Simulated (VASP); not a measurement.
# SiGeH2 in VASP: further runs

Runs on SiGeH2. Level: PBE+D3(BJ). Tasks: single point.

Program: VASP 6.6.1. These are calculated values, not measurements. Logs are shortened: lines on timing, memory, paths and dates and some standing lists are left out, and cuts for length are marked.

## (1) The cell of the first run

The cell holds a slab with vacuum, 8 atoms: a = 3.948 Å, b = 3.948 Å, c = 25.060 Å, α = 90.00°, β = 90.00°, γ = 120.00°.

## (2) Single point, PBE+D3(BJ) (layers slid over each other)

The input, INCAR:

```
ALGO     = Normal         # electronic algorithm
DIPOL    = 0.5 0.5 0.383
EDIFF    = 1E-6           # SCF threshold, eV
ENCUT    = 410            # plane-wave cutoff, eV
GGA      = PE             # functional
GGA_COMPAT= False        
IDIPOL   = 3            
ISIF     = 2              # what is computed and relaxed
ISMEAR   = 0              # smearing method
IVDW     = 12             # dispersion correction
LASPH    = True           # aspherical terms in the spheres
LCHARG   = False          # write CHGCAR
LDIPOL   = True         
LREAL    = False          # projectors in reciprocal space
LWAVE    = False          # write WAVECAR
NBANDS   = 30             # bands
NELM     = 120            # most SCF steps
NELMDL   = -8           
PREC     = Accurate       # precision mode
SIGMA    = 0.05           # smearing width, eV
```

The input, KPOINTS:

```
k-points
0
Gamma
  9 9 1
```

The input, POSCAR:

```
SiGeH2
1.0
    3.9484796475      0.0000000000      0.0000000000
   -1.9742398237      3.4194836811      0.0000000000
    0.0000000000      0.0000000000     25.0598163133
Si Ge H
2 2 4
Direct
    0.3333333333      0.6666666667      0.2705394201
    0.6666666667      0.5000000000      0.5251266077
    0.6666666667      0.3333333333      0.2413553677
    0.3333333333      0.8333333333      0.4959425553
    0.3333333333      0.6666666667      0.3304057800
    0.6666666667      0.3333333333      0.1795703505
    0.6666666667      0.5000000000      0.5849929676
    0.3333333333      0.8333333333      0.4341575381
```

Potentials or basis: VASP PAW PBE potentials, release 64 (Si, Ge_d, H).

Started as:

```bash
cat potpaw_PBE.64/Si/POTCAR potpaw_PBE.64/Ge_d/POTCAR potpaw_PBE.64/H/POTCAR > POTCAR
mpirun -np 1 vasp_std > vasp.out
```

OUTCAR:

```text
EDIFF = 1E-6
   ENCUT = 410
   GGA = PE
   ISIF = 2
   ISMEAR = 0
   IVDW = 12
   LASPH = True
   LREAL = False
   NELM = 120
   NELMDL = -8
   PREC = Accurate
 IVDW          = 12

 ion  position               nearest neighbor table
   1  0.333  0.667  0.271-   5 1.50   3 2.39   3 2.39   3 2.39
   2  0.667  0.500  0.525-   7 1.50   4 2.39   4 2.39   4 2.39
   3  0.667  0.333  0.241-   6 1.55   1 2.39   1 2.39   1 2.39
   4  0.333  0.833  0.496-   8 1.55   2 2.39   2 2.39   2 2.39
   5  0.333  0.667  0.330-   1 1.50
   6  0.667  0.333  0.180-   3 1.55
   7  0.667  0.500  0.585-   2 1.50
   8  0.333  0.833  0.434-   4 1.55

  LATTYP: Found a hexagonal cell.
 ALAT       =     3.9484796475
 C/A-ratio  =     6.3467001354

  Lattice vectors:

 A1 = (   3.9484796475,   0.0000000000,   0.0000000000)
 A2 = (  -1.9742398237,   3.4194836811,   0.0000000000)
 A3 = (   0.0000000000,   0.0000000000,  25.0598163133)

Analysis of symmetry for initial positions (statically):
=====================================================================
 Subroutine PRICEL returns:
 Original cell was already a primitive cell.

 Routine SETGRP: Setting up the symmetry group for a
 hexagonal supercell.

 Subroutine GETGRP returns: Found  1 space group operations
 (whereof  1 operations were pure point group operations)
 out of a pool of 24 trial point group operations.

The static configuration has the point symmetry C_1 .

Analysis of symmetry for dynamics (positions and initial velocities):
=====================================================================
 Subroutine PRICEL returns:
 Original cell was already a primitive cell.

 Routine SETGRP: Setting up the symmetry group for a
 hexagonal supercell.

 Subroutine GETGRP returns: Found  1 space group operations
 (whereof  1 operations were pure point group operations)
 out of a pool of 24 trial point group operations.

The dynamic configuration has the point symmetry C_1 .

 Subroutine INISYM returns: Found  1 space group operations
 (whereof  1 operations are pure point group operations),
 and found     1 'primitive' translations

----------------------------------------------------------------------------------------

                                     Primitive cell

  volume of cell :     338.3517

  direct lattice vectors                    reciprocal lattice vectors
     3.948479648  0.000000000  0.000000000     0.253262037  0.146220905  0.000000000
    -1.974239824  3.419483681  0.000000000     0.000000000  0.292441811  0.000000000
     0.000000000  0.000000000 25.059816313     0.000000000  0.000000000  0.039904522

  length of vectors
     3.948479648  3.948479648 25.059816313     0.292441811  0.292441811  0.039904522

  position of ions in fractional coordinates (direct lattice)
     0.333333333  0.666666667  0.270539420
     0.666666667  0.500000000  0.525126608
     0.666666667  0.333333333  0.241355368
     0.333333333  0.833333333  0.495942555
     0.333333333  0.666666667  0.330405780
     0.666666667  0.333333333  0.179570351
     0.666666667  0.500000000  0.584992968
     0.333333333  0.833333333  0.434157538

  ion indices of the primitive-cell ions
   primitive index   ion index
                 1           1
                 2           2
                 3           3
                 4           4
                 5           5
                 6           6
                 7           7
                 8           8

----------------------------------------------------------------------------------------

 KPOINTS: k-points

Automatic generation of k-mesh.
 Grid dimensions read from file:
 generate k-points for:    9    9    1

 Generating k-lattice:

  Cartesian coordinates                     Fractional coordinates (reciprocal lattice)
     0.028140226  0.016246767  0.000000000     0.111111111  0.000000000  0.000000000
     0.000000000  0.032493535  0.000000000     0.000000000  0.111111111  0.000000000
     0.000000000  0.000000000  0.039904522     0.000000000  0.000000000  1.000000000

  Length of vectors
     0.032493535  0.032493535  0.039904522

  Shift w.r.t. Gamma in fractional coordinates (k-lattice)
     0.000000000  0.000000000  0.000000000

 Subroutine IBZKPT returns following result:
 ===========================================

 Found     41 irreducible k-points:

 Following reciprocal coordinates:
            Coordinates               Weight
  0.000000  0.000000  0.000000      1.000000
  0.111111  0.000000  0.000000      2.000000
  0.000000  0.111111  0.000000      2.000000
 -0.111111  0.111111  0.000000      2.000000
  0.222222  0.000000  0.000000      2.000000
  0.000000  0.222222  0.000000      2.000000
[... 16 lines left out ...]
  0.333333  0.111111  0.000000      2.000000
 -0.111111  0.444444  0.000000      2.000000
 [... further k-points ...]
   k-points           NKPTS =     41   k-points in BZ     NKDIM =     41   number of bands    NBANDS=     30
   number of dos      NEDOS =    301   number of ions     NIONS =      8
   total plane-waves  NPLWV = 131712
   dimension x,y,z NGX =    28 NGY =   28 NGZ =  168
   dimension x,y,z NGXF=    56 NGYF=   56 NGZF=  336
   ions per type =               2   2   4
   NGX,Y,Z   is equivalent  to a cutoff of  11.79, 11.79, 11.15 a.u.
   NGXF,Y,Z  is equivalent  to a cutoff of  23.58, 23.58, 22.29 a.u.
 SYSTEM =  unknown system
   PREC   = accura    normal or accurate (medium, high low for compatibility)
   ISTART =      0    job   : 0-new  1-cont  2-samecut
   ICHARG =      2    charge: 1-file 2-atom 10-const
   ISPIN  =      1    spin polarized calculation?
   LNONCOLLINEAR =      F non collinear calculations
   LSORBIT =      F    spin-orbit coupling
   LASPH  =      T    aspherical Exc in radial PAW
   ENCUT  =  410.0 eV  30.13 Ry    5.49 a.u.   6.52  6.52 41.37*2*pi/ulx,y,z
   NELM   =    120;   NELMIN=  2; NELMDL= -8     # of ELM steps
   EDIFF  = 0.1E-05   stopping-criterion for ELM
   LREAL  =      F    real-space projection
   EDIFFG = 0.1E-04   stopping-criterion for IOM
   NSW    =      0    number of steps for IOM
   IBRION =     -1    ionic relax: 0-MD 1-quasi-New 2-CG
   NFREE  =      0    steps in history (QN), initial steepest desc. (CG)
   ISIF   =      2    stress and relaxation
   ISYM   =      2    0-nonsym 1-usesym 2-fastsym
   POTIM  = 0.5000    time-step for ionic-motion
   TEBEG  =    0.0;   TEEND  =   0.0 temperature during run
   PSTRESS=    0.0 pullay stress
   NELECT =      40.0000    total number of electrons
   NUPDOWN=      -1.0000    fix difference up-down
   EMIN   =  10.00;   EMAX   =-10.00  energy-range for DOS
   EFERMI =   0.00;   METHOD = LEGACY
   ISMEAR =     0;   SIGMA  =   0.05  broadening in eV -4-tet -1-fermi 0-gaus
   EFERMI_NEDOS =   21; number of points for ismear=-14 and -15
   IALGO  =     38    algorithm
   IMIX   =      4    mixing-type and parameters
     AMIX     =   0.40;   BMIX     =  1.00
     AMIX_MAG =   1.60;   BMIX_MAG =  1.00
  volume/ion in A,a.u.               =      42.29       285.41
  Fermi-wavevector in a.u.,A,eV,Ry     =   0.803474  1.518346  8.783529  0.645571
  Thomas-Fermi vector in A             =   1.911349
   LORBIT       =      0    0 simple, 1 ext, 2 COOP (PROOUT), +10 PAW based schemes
   GGA     = PE    functional components
   LHFCALC =     F    Hartree Fock is set to
   AEXX    =    0.0000 exact exchange contribution
   IVDW    =    12    specifies the selected vdW correction
   LEPSILON=     F    determine dielectric tensor
   LRPA    =     F    only Hartree local field effects (RPA)
 non-spin polarized calculation
 Gauss-broadening in eV      SIGMA  =   0.05
  energy-cutoff  :      410.00
  volume of cell :      338.35
 maximum number of plane-waves:      6467
 NGX is ok and might be reduce to    28
   NGX = 13   NGY = 13   NGZ = 83

 dipolmoment           0.000000      0.000000      0.000061 electrons x Angstroem

 number of electron      39.9999996 magnetization

 dipolmoment           0.000000      0.000000     -0.003100 electrons x Angstroem

 Free energy of the ion-electron system (eV)
  ---------------------------------------------------
  ext. energy  EPLUGINS =         0.00000000
  ---------------------------------------------------
  free energy    TOTEN  =       -32.85049130 eV

  energy without entropy =      -32.85049130  energy(sigma->0) =      -32.85049130

 E-fermi :  -2.0653     XC(G=0):  -3.7219

 val. band max:       -2.3495874528   @ k =   0.0000   0.0000   0.0000
 cond. band min:      -0.4852687516   @ k =   0.0000   0.0000   0.0000
 fundamental gap:      1.8643187011
 Fermi energy:        -2.0652520013

 k-point     1 :       0.0000    0.0000    0.0000
  band No.  band energies     occupation
      1     -26.0159      2.00000
      2     -26.0065      2.00000
      3     -26.0065      2.00000
      4     -26.0000      2.00000
      5     -25.9906      2.00000
      6     -25.9906      2.00000
[... 22 lines left out ...]
     29       2.3382      0.00000
     30       3.0333      0.00000

 k-point     2 :       0.1111    0.0000    0.0000
  band No.  band energies     occupation
      1     -26.0154      2.00000
      2     -26.0066      2.00000
      3     -26.0055      2.00000
      4     -25.9995      2.00000
      5     -25.9907      2.00000
      6     -25.9896      2.00000
[... 22 lines left out ...]
     29       2.5496      0.00000
     30       3.1786      0.00000

 k-point     3 :       0.0000    0.1111    0.0000
  band No.  band energies     occupation
      1     -26.0154      2.00000
      2     -26.0066      2.00000
      3     -26.0055      2.00000
      4     -25.9995      2.00000
      5     -25.9907      2.00000
      6     -25.9896      2.00000
[... 682 lines left out ...]
     29       4.2094      0.00000
     30       4.5790      0.00000

 k-point    24 :      -0.1111    0.4444    0.0000
  band No.  band energies     occupation
      1     -26.0128      2.00000
      2     -26.0059      2.00000
      3     -25.9994      2.00000
      4     -25.9969      2.00000
      5     -25.9900      2.00000
      6     -25.9834      2.00000
[... 22 lines left out ...]
     29       4.2231      0.00000
     30       4.5774      0.00000

 [... further k-points ...]

------------------------ aborting loop because EDIFF is reached ----------------------------------------

 vacuum level on the upper side and lower side of the slab       (xc-potential included)        -0.150        -0.113

 Edisp (eV)   -0.76189

 E8    (eV) :    -0.3064

  FORCE on cell =-STRESS in cart. coord.  units (eV):
  Direction    XX          YY          ZZ          XY          YZ          ZX
  --------------------------------------------------------------------------------------
  -------------------------------------------------------------------------------------
  Total      -0.41974    -0.42061    -0.59967     0.00000     0.00360    -0.00162
  in kB      -1.98756    -1.99171    -2.83959     0.00001     0.01704    -0.00769
  external pressure =       -2.27 kB  Pullay stress =        0.00 kB

 VOLUME and BASIS-vectors are now :
 -----------------------------------------------------------------------------
  energy-cutoff  :      410.00
  volume of cell :      338.35
      direct lattice vectors                 reciprocal lattice vectors
     3.948479648  0.000000000  0.000000000     0.253262037  0.146220905  0.000000000
    -1.974239824  3.419483681  0.000000000     0.000000000  0.292441811  0.000000000
     0.000000000  0.000000000 25.059816313     0.000000000  0.000000000  0.039904522

 POSITION                                       TOTAL-FORCE (eV/Angst)
 -----------------------------------------------------------------------------------
     -0.00000      2.27966      6.77967         0.000379     -0.001116      0.010238
      1.64520      1.70974     13.15958        -0.000082     -0.000304     -0.010593
      1.97424      1.13983      6.04832        -0.000212     -0.000199     -0.005050
     -0.32904      2.84957     12.42823         0.000380      0.002641     -0.028108
     -0.00000      2.27966      8.27991        -0.000906      0.001077      0.011191
      1.97424      1.13983      4.50000        -0.000025     -0.000372      0.022580
      1.64520      1.70974     14.65982        -0.000234     -0.000015     -0.006217
     -0.32904      2.84957     10.87991         0.000700     -0.001713      0.005958
 -----------------------------------------------------------------------------------
    total drift:                                0.001116      0.001898      0.000654

  FREE ENERGIE OF THE ION-ELECTRON SYSTEM (eV)
  ---------------------------------------------------
  free  energy   TOTEN  =       -33.6123840766 eV

  energy  without entropy=      -33.6123840766  energy(sigma->0) =      -33.61238408

 vacuum level on the upper side and lower side of the slab         2.527         2.565
```

It took 13 min on 1 thread of Oxide Virtual Turin-like, shared host; peak memory 0.49 GiB.

What came out:

| Item | Value |
| --- | --- |
| Free energy | -33.6124 eV |
| Largest force | 0.028 eV/Å |
| Band gap on the k mesh | 1.86 eV |
| Dispersion energy per atom | -0.095 eV |

Forces in eV/Å, atoms in the order of the input:
```
Si   0.000 -0.001  0.010
Si   0.000  0.000 -0.011
Ge   0.000  0.000 -0.005
Ge   0.000  0.003 -0.028
H   -0.001  0.001  0.011
H    0.000  0.000  0.023
H    0.000  0.000 -0.006
H    0.001 -0.002  0.006
```

Levels at points of the mesh, in eV from the valence-band top:
```csv
k point,band 17,band 18,band 19,band 20,band 21,band 22,band 23,band 24
"(0.00, 0.00, 0.00)",-0.02,-0.02,0.00,0.00,1.86,1.90,3.76,4.03
```

Caveat: the cell differs from its parent crystal (layers slid over each other).

## (3) Single point, PBE+D3(BJ) (layers slid over each other)

The input, INCAR:

```
  PREC = Accurate
  ENCUT = 410
  EDIFF = 1E-6
  ISMEAR = 0
  SIGMA = 0.05
  LREAL = False
  LASPH = True
  NELM = 120
  ALGO = Normal
  ISIF = 2
  LWAVE = False
  LCHARG = False
  LDIPOL = True
  IDIPOL = 3
  DIPOL = 0.5 0.5 0.383
  GGA = PE
  IVDW = 12
  NBANDS = 30
  GGA_COMPAT = False
  NELMDL = -8
```

The input, KPOINTS:

```
Automatic mesh
0
Gamma
  9 9 1
```

The input, POSCAR:

```
SiGeH2
1.0
    3.9484796475      0.0000000000      0.0000000000
   -1.9742398237      3.4194836811      0.0000000000
    0.0000000000      0.0000000000     25.0598163133
Si Ge H
2 2 4
Direct
    0.3333333333      0.6666666667      0.2705394201
    0.8333333333      1.0000000000      0.5251266077
    0.6666666667      0.3333333333      0.2413553677
    0.5000000000      1.3333333333      0.4959425553
    0.3333333333      0.6666666667      0.3304057800
    0.6666666667      0.3333333333      0.1795703505
    0.8333333333      1.0000000000      0.5849929676
    0.5000000000      1.3333333333      0.4341575381
```

Potentials or basis: VASP PAW PBE potentials, release 64 (Si, Ge_d, H).

Started as:

```bash
cat potpaw_PBE.64/Si/POTCAR potpaw_PBE.64/Ge_d/POTCAR potpaw_PBE.64/H/POTCAR > POTCAR
mpirun -np 1 vasp_std > vasp.out
```

It took 12 min on 1 thread of Oxide Virtual Turin-like, shared host; peak memory 0.49 GiB.

It converged, with:

| Item | Value |
| --- | --- |
| Free energy | -33.6121 eV |
| Largest force | 0.033 eV/Å |
| Band gap on the k mesh | 1.86 eV |
| Dispersion energy per atom | -0.095 eV |

Forces on the atoms (eV/Å):
```
Si   0.000  0.000  0.016
Si   0.000  0.000 -0.012
Ge   0.000  0.000 -0.005
Ge   0.000  0.001 -0.033
H    0.001 -0.001  0.011
H    0.000  0.000  0.023
H    0.000  0.000 -0.006
H   -0.001  0.000  0.006
```

Levels at points of the mesh, in eV from the valence-band top:
| k point | band 17 | band 18 | band 19 | band 20 | band 21 | band 22 | band 23 | band 24 |
| --- | --- | --- | --- | --- | --- | --- | --- | --- |
| (0.00, 0.00, 0.00) | -0.02 | -0.02 | 0.00 | 0.00 | 1.86 | 1.90 | 3.78 | 4.02 |

Caveat: the cell differs from its parent crystal (layers slid over each other).
